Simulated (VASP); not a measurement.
Wanted: the native input for a VASP 6.6.1 run.

```yaml
Task: single point
Functional: PBE
Potentials_or_basis: VASP PAW PBE potentials, release 64 (B, P)
Cutoff: 520 eV
k_mesh: 6 × 6 × 6
Occupations: gaussian, width 0.01 eV
Spin: no spin polarisation
Dipole_correction: no
Further_INCAR_settings: ALGO = Normal; EDIFF = 1e-07; NBANDS = 11
```

The structure of BP lies in POSCAR:

```
BP
1.0
   -0.0176534898      2.2733453358      2.2733453358
    2.2733453358     -0.0176534898      2.2733453358
    2.2733453358      2.2733453358     -0.0176534898
B P
1 1
Direct
   -0.0002845727     -0.0002845727     -0.0002845727
    0.2502845727      0.2502845727      0.2502845727
```

This cell differs from its parent crystal: epitaxial 111 strain +1.0%.

These files were run (other wordings do the same):

INCAR

```
ALGO = Normal ; EDIFF = 1E-7
ENCUT = 520 ; GGA = PE
ISIF = 2 ; ISMEAR = 0
LASPH = T ; LCHARG = F
LREAL = F ; LWAVE = F
NBANDS = 11 ; NELM = 100
PREC = Accurate ; SIGMA = 0.01
```

KPOINTS

```
k-points
0
Gamma
  6 6 6
```

Potentials or basis: VASP PAW PBE potentials, release 64 (B, P).

Run with:

```console
$ cat potpaw_PBE.64/B/POTCAR potpaw_PBE.64/P/POTCAR > POTCAR
$ mpirun -np 1 vasp_std > vasp.out
```

Results of the run:

```json
{
  "Pressure": "-1.7 GPa",
  "Largest force": "0.007 eV/Å",
  "Band gap on the k mesh": "1.29 eV, indirect (least direct gap 3.25 eV)"
}
```

Caveat: the cell differs from its parent crystal (epitaxial 111 strain +1.0%).

Wall time 12 s on 1 thread of Intel Xeon 8259CL, with other jobs on the host, peak memory 0.13 GiB.
